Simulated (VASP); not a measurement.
# Ga2SbP (R3m) in VASP: single point with PBEsol

Aim: the single point of Ga2SbP with PBEsol.

Everything below comes from runs of VASP 6.6.1. Logs are shortened: lines on timing, memory, paths and dates and some standing lists are left out, and cuts for length are marked.

### Step 1. The cell of the first run

Symmetry: R3m, No. 160, trigonal system. The conventional cell has a = 4.111 Å, b = 4.111 Å, c = 20.234 Å, α = 90.00°, β = 90.00°, γ = 120.00°. Within 3.3 Å of Ga (site symmetry 3m) lie 3 P at 2.47 Å and 1 Sb at 2.66 Å. Ga (site symmetry 3m) has 1 P at 2.36 Å and 3 Sb at 2.58 Å within 3.1 Å. Sb (site symmetry 3m) has 4 Ga at 2.58 to 2.66 Å within 3.4 Å. Within 3.1 Å of P (site symmetry 3m) lie 4 Ga at 2.36 to 2.47 Å.

### Step 2. Single point, PBEsol (24.68 Å³/atom)

INCAR reads:

```
PREC = Accurate ; ENCUT = 500
EDIFF = 1E-6 ; ISMEAR = -1
SIGMA = 0.15 ; LREAL = F
LASPH = T ; NELM = 120
ALGO = Normal ; ISIF = 2
LWAVE = F ; LCHARG = F
GGA = PS ; NBANDS = 26
GGA_COMPAT = F
```

KPOINTS reads:

```
Automatic mesh
0
Gamma
  12 12 12
```

POSCAR reads:

```
Ga2SbP
1.0
    2.0554920083      1.1867388644      6.7447117967
   -2.0554920083      1.1867388644      6.7447117967
    0.0000000000     -2.3734777286      6.7447117968
Ga Sb P
2 1 1
Direct
    0.0072803101      0.0072803101      0.0072803101
    0.4919246226      0.4919246226      0.4919246226
    0.8756253060      0.8756253060      0.8756253060
    0.3751697712      0.3751697712      0.3751697712
```

Potentials or basis: VASP PAW PBE potentials, release 64 (Ga_d, Sb, P).

Launch:

```bash
> cat potpaw_PBE.64/Ga_d/POTCAR potpaw_PBE.64/Sb/POTCAR potpaw_PBE.64/P/POTCAR > POTCAR
> mpirun -np 1 vasp_std > vasp.out
```

OUTCAR:

```text
PREC = Accurate
   ENCUT = 500
   EDIFF = 1E-6
   ISMEAR = -1
   LREAL = F
   LASPH = T
   NELM = 120
   ISIF = 2
   GGA = PS

 ion  position               nearest neighbor table
   1  0.007  0.007  0.007-   4 2.47   4 2.47   4 2.47   3 2.66
   2  0.492  0.492  0.492-   4 2.36   3 2.58   3 2.58   3 2.58
   3  0.876  0.876  0.876-   2 2.58   2 2.58   2 2.58   1 2.66
   4  0.375  0.375  0.375-   2 2.36   1 2.47   1 2.47   1 2.47

  LATTYP: Found a trigonal (rhomboedric) cell.
 ALAT       =     7.1501422188
 COS(alpha) =     0.8347154649

  Lattice vectors:

 A1 = (   2.0554920083,   1.1867388644,   6.7447117967)
 A2 = (  -2.0554920083,   1.1867388644,   6.7447117967)
 A3 = (   0.0000000000,  -2.3734777286,   6.7447117968)

Analysis of symmetry for initial positions (statically):
=====================================================================
 Subroutine PRICEL returns:
 Original cell was already a primitive cell.

 Routine SETGRP: Setting up the symmetry group for a
 trigonal (rhombohedral) supercell.

 Subroutine GETGRP returns: Found  6 space group operations
 (whereof  6 operations were pure point group operations)
 out of a pool of 12 trial point group operations.

The static configuration has the point symmetry C_3v.

Analysis of symmetry for dynamics (positions and initial velocities):
=====================================================================
 Subroutine PRICEL returns:
 Original cell was already a primitive cell.

 Routine SETGRP: Setting up the symmetry group for a
 trigonal (rhombohedral) supercell.

 Subroutine GETGRP returns: Found  6 space group operations
 (whereof  6 operations were pure point group operations)
 out of a pool of 12 trial point group operations.

The dynamic configuration has the point symmetry C_3v.

 Subroutine INISYM returns: Found  6 space group operations
 (whereof  6 operations are pure point group operations),
 and found     1 'primitive' translations

----------------------------------------------------------------------------------------

                                     Primitive cell

  volume of cell :      98.7156

  direct lattice vectors                    reciprocal lattice vectors
     2.055492008  1.186738864  6.744711797     0.243250763  0.140440894  0.049421435
    -2.055492008  1.186738864  6.744711797    -0.243250763  0.140440894  0.049421435
     0.000000000 -2.373477729  6.744711797     0.000000000 -0.280881787  0.049421435

  length of vectors
     7.150142219  7.150142219  7.150142219     0.285196523  0.285196523  0.285196523

  position of ions in fractional coordinates (direct lattice)
     0.007280310  0.007280310  0.007280310
     0.491924623  0.491924623  0.491924623
     0.875625306  0.875625306  0.875625306
     0.375169771  0.375169771  0.375169771

  ion indices of the primitive-cell ions
   primitive index   ion index
                 1           1
                 2           2
                 3           3
                 4           4

----------------------------------------------------------------------------------------

 KPOINTS: Automatic mesh

Automatic generation of k-mesh.
 Grid dimensions read from file:
 generate k-points for:   12   12   12

 Generating k-lattice:

  Cartesian coordinates                     Fractional coordinates (reciprocal lattice)
     0.020270897  0.011703408  0.004118453     0.083333333  0.000000000 -0.000000000
    -0.020270897  0.011703408  0.004118453     0.000000000  0.083333333 -0.000000000
     0.000000000 -0.023406816  0.004118453     0.000000000  0.000000000  0.083333333

  Length of vectors
     0.023766377  0.023766377  0.023766377

  Shift w.r.t. Gamma in fractional coordinates (k-lattice)
     0.000000000  0.000000000  0.000000000

 Subroutine IBZKPT returns following result:
 ===========================================

 Found    189 irreducible k-points:

 Following reciprocal coordinates:
            Coordinates               Weight
  0.000000  0.000000  0.000000      1.000000
  0.083333  0.000000  0.000000      6.000000
  0.166667  0.000000  0.000000      6.000000
  0.250000  0.000000 -0.000000      6.000000
  0.333333 -0.000000 -0.000000      6.000000
  0.416667  0.000000  0.000000      6.000000
[... 16 lines left out ...]
  0.500000  0.166667 -0.000000     12.000000
 -0.416667  0.166667 -0.000000     12.000000
 [... further k-points ...]
   k-points           NKPTS =    189   k-points in BZ     NKDIM =    189   number of bands    NBANDS=     26
   number of dos      NEDOS =    301   number of ions     NIONS =      4
   total plane-waves  NPLWV = 157464
   dimension x,y,z NGX =    54 NGY =   54 NGZ =   54
   dimension x,y,z NGXF=   108 NGYF=  108 NGZF=  108
   ions per type =               2   1   1
   NGX,Y,Z   is equivalent  to a cutoff of  12.56, 12.56, 12.56 a.u.
   NGXF,Y,Z  is equivalent  to a cutoff of  25.11, 25.11, 25.11 a.u.
 SYSTEM =  unknown system
   PREC   = accura    normal or accurate (medium, high low for compatibility)
   ISTART =      0    job   : 0-new  1-cont  2-samecut
   ICHARG =      2    charge: 1-file 2-atom 10-const
   ISPIN  =      1    spin polarized calculation?
   LNONCOLLINEAR =      F non collinear calculations
   LSORBIT =      F    spin-orbit coupling
   LASPH  =      T    aspherical Exc in radial PAW
   ENCUT  =  500.0 eV  36.75 Ry    6.06 a.u.  13.04 13.04 13.04*2*pi/ulx,y,z
   NELM   =    120;   NELMIN=  2; NELMDL= -5     # of ELM steps
   EDIFF  = 0.1E-05   stopping-criterion for ELM
   LREAL  =      F    real-space projection
   EDIFFG = 0.1E-04   stopping-criterion for IOM
   NSW    =      0    number of steps for IOM
   IBRION =     -1    ionic relax: 0-MD 1-quasi-New 2-CG
   NFREE  =      0    steps in history (QN), initial steepest desc. (CG)
   ISIF   =      2    stress and relaxation
   ISYM   =      2    0-nonsym 1-usesym 2-fastsym
   POTIM  = 0.5000    time-step for ionic-motion
   TEBEG  =    0.0;   TEEND  =   0.0 temperature during run
   PSTRESS=    0.0 pullay stress
   NELECT =      36.0000    total number of electrons
   NUPDOWN=      -1.0000    fix difference up-down
   EMIN   =  10.00;   EMAX   =-10.00  energy-range for DOS
   EFERMI =   0.00;   METHOD = LEGACY
   ISMEAR =    -1;   SIGMA  =   0.15  broadening in eV -4-tet -1-fermi 0-gaus
   EFERMI_NEDOS =   21; number of points for ismear=-14 and -15
   IALGO  =     38    algorithm
   IMIX   =      4    mixing-type and parameters
     AMIX     =   0.40;   BMIX     =  1.00
     AMIX_MAG =   1.60;   BMIX_MAG =  1.00
  volume/ion in A,a.u.               =      24.68       166.54
  Fermi-wavevector in a.u.,A,eV,Ry     =   1.169626  2.210273 18.613120  1.368026
  Thomas-Fermi vector in A             =   2.306096
   LORBIT       =      0    0 simple, 1 ext, 2 COOP (PROOUT), +10 PAW based schemes
   GGA     = PS    functional components
   LHFCALC =     F    Hartree Fock is set to
   AEXX    =    0.0000 exact exchange contribution
   IVDW    =     0    specifies the selected vdW correction
   LEPSILON=     F    determine dielectric tensor
   LRPA    =     F    only Hartree local field effects (RPA)
 non-spin polarized calculation
  energy-cutoff  :      500.00
  volume of cell :       98.72
 maximum number of plane-waves:      2540
 NGX is ok and might be reduce to    54
   NGX = 27   NGY = 27   NGZ = 27

 number of electron      36.0000001 magnetization

 Free energy of the ion-electron system (eV)
  ---------------------------------------------------
  ext. energy  EPLUGINS =         0.00000000
  ---------------------------------------------------
  free energy    TOTEN  =       -17.74373221 eV

  energy without entropy =      -17.72202420  energy(sigma->0) =      -17.73287821

 E-fermi :   4.9954     XC(G=0):  -9.5542

 val. band max:        4.9584796033   @ k =   0.5000   0.5000   0.5000
 cond. band min:       5.0054358434   @ k =   0.0833   0.0833   0.0833
 fundamental gap:      0.0469562401
 Fermi energy:         4.9953666086

 k-point     1 :       0.0000    0.0000    0.0000
  band No.  band energies     occupation
      1     -10.4587      2.00000
      2     -10.4183      2.00000
      3     -10.4183      2.00000
      4     -10.3705      2.00000
      5     -10.3705      2.00000
      6     -10.1064      2.00000
[... 18 lines left out ...]
     25       8.7739      0.00000
     26      11.0568      0.00000

 k-point     2 :       0.0833    0.0000    0.0000
  band No.  band energies     occupation
      1     -10.4585      2.00000
      2     -10.4196      2.00000
      3     -10.4169      2.00000
      4     -10.3711      2.00000
      5     -10.3701      2.00000
      6     -10.1054      2.00000
[... 18 lines left out ...]
     25       9.0245      0.00000
     26      11.4533      0.00000

 k-point     3 :       0.1667    0.0000    0.0000
  band No.  band energies     occupation
      1     -10.4587      2.00000
      2     -10.4224      2.00000
      3     -10.4133      2.00000
      4     -10.3727      2.00000
      5     -10.3691      2.00000
      6     -10.1035      2.00000
[... 18 lines left out ...]
     25       9.6653      0.00000
     26      11.8797      0.00000

 k-point     4 :       0.2500    0.0000   -0.0000
  band No.  band energies     occupation
      1     -10.4615      2.00000
      2     -10.4237      2.00000
      3     -10.4088      2.00000
      4     -10.3747      2.00000
      5     -10.3671      2.00000
      6     -10.1036      2.00000
[... 18 lines left out ...]
     25      10.4581      0.00000
     26      11.2980      0.00000

 k-point     5 :       0.3333   -0.0000   -0.0000
  band No.  band energies     occupation
      1     -10.4666      2.00000
      2     -10.4227      2.00000
      3     -10.4050      2.00000
      4     -10.3766      2.00000
      5     -10.3645      2.00000
      6     -10.1074      2.00000
[... 18 lines left out ...]
     25      11.0685      0.00000
     26      11.2097      0.00000

 k-point     6 :       0.4167    0.0000    0.0000
  band No.  band energies     occupation
      1     -10.4711      2.00000
      2     -10.4212      2.00000
      3     -10.4026      2.00000
      4     -10.3779      2.00000
      5     -10.3621      2.00000
      6     -10.1118      2.00000
[... 427 lines left out ...]
 k-point    21 :       0.3333    0.1667   -0.0000
  band No.  band energies     occupation
      1     -10.4624      2.00000
      2     -10.4246      2.00000
      3     -10.4072      2.00000
      4     -10.3750      2.00000
      5     -10.3669      2.00000
      6     -10.1038      2.00000
[... 18 lines left out ...]
     25       9.9425      0.00000
     26      11.5598      0.00000

 k-point    22 :       0.4167    0.1667   -0.0000
  band No.  band energies     occupation
      1     -10.4658      2.00000
      2     -10.4239      2.00000
      3     -10.4049      2.00000
      4     -10.3758      2.00000
      5     -10.3655      2.00000
      6     -10.1067      2.00000
[... 18 lines left out ...]
     25      10.7964      0.00000
     26      11.5612      0.00000

 k-point    23 :       0.5000    0.1667   -0.0000
  band No.  band energies     occupation
      1     -10.4687      2.00000
      2     -10.4226      2.00000
      3     -10.4037      2.00000
      4     -10.3763      2.00000
      5     -10.3644      2.00000
      6     -10.1097      2.00000
[... 18 lines left out ...]
     25      11.1628      0.00000
     26      11.8889      0.00000

 k-point    24 :      -0.4167    0.1667   -0.0000
  band No.  band energies     occupation
      1     -10.4698      2.00000
      2     -10.4220      2.00000
      3     -10.4034      2.00000
      4     -10.3764      2.00000
      5     -10.3640      2.00000
      6     -10.1108      2.00000
[... 18 lines left out ...]
     25      11.3571      0.00000
     26      11.8331      0.00000

 [... further k-points ...]

------------------------ aborting loop because EDIFF is reached ----------------------------------------

  FORCE on cell =-STRESS in cart. coord.  units (eV):
  Direction    XX          YY          ZZ          XY          YZ          ZX
  --------------------------------------------------------------------------------------
  -------------------------------------------------------------------------------------
  Total       -0.6908574     -0.6908574     -0.7025148      0.0000000      0.0000000      0.0000000
  in kB      -11.2127822    -11.2127822    -11.4019841      0.0000000      0.0000000      0.0000000
  external PRESSURE =     -11.2758495 kB  Pullay stress =       0.0000000 kB

 VOLUME and BASIS-vectors are now :
 -----------------------------------------------------------------------------
  energy-cutoff  :      500.00
  volume of cell :       98.72
      direct lattice vectors                 reciprocal lattice vectors
     2.055492008  1.186738864  6.744711797     0.243250763  0.140440894  0.049421435
    -2.055492008  1.186738864  6.744711797    -0.243250763  0.140440894  0.049421435
     0.000000000 -2.373477729  6.744711797     0.000000000 -0.280881787  0.049421435

 POSITION                                       TOTAL-FORCE (eV/Angst)
 -----------------------------------------------------------------------------------
      0.00000      0.00000      0.14731         0.000000      0.000000      0.009432
      0.00000      0.00000      9.95367         0.000000     -0.000000     -0.017622
      0.00000      0.00000     17.71752         0.000000      0.000000      0.001984
      0.00000      0.00000      7.59124         0.000000      0.000000      0.006207
 -----------------------------------------------------------------------------------
    total drift:                                0.000000      0.000000     -0.000961

  FREE ENERGIE OF THE ION-ELECTRON SYSTEM (eV)
  ---------------------------------------------------
  free  energy   TOTEN  =       -17.7437322108 eV

  energy  without entropy=      -17.7220242035  energy(sigma->0) =      -17.73287821
```

It took 30 min on 1 thread of Oxide Virtual Turin-like, shared host; peak memory 0.69 GiB.

Results:

- Free energy: -17.7437 eV
- Pressure: -1.1 GPa
- Largest force: 0.018 eV/Å
- Band gap on the k mesh: zero (bands 18 and 19 overlap by 0.14 eV)

Forces in eV/Å, atoms in the order of the input:
```
Ga   0.000  0.000  0.009
Ga   0.000  0.000 -0.018
Sb   0.000  0.000  0.002
P    0.000  0.000  0.006
```

Caveat: semilocal functionals underestimate gaps, and a narrow one can read as zero; the PAW data sets were made with another functional, which shifts forces and pressure a little; spin-orbit coupling is left out, which moves the levels of the heavy elements.

The gap in the log of VASP goes by the Fermi energy; the results here count the filled bands.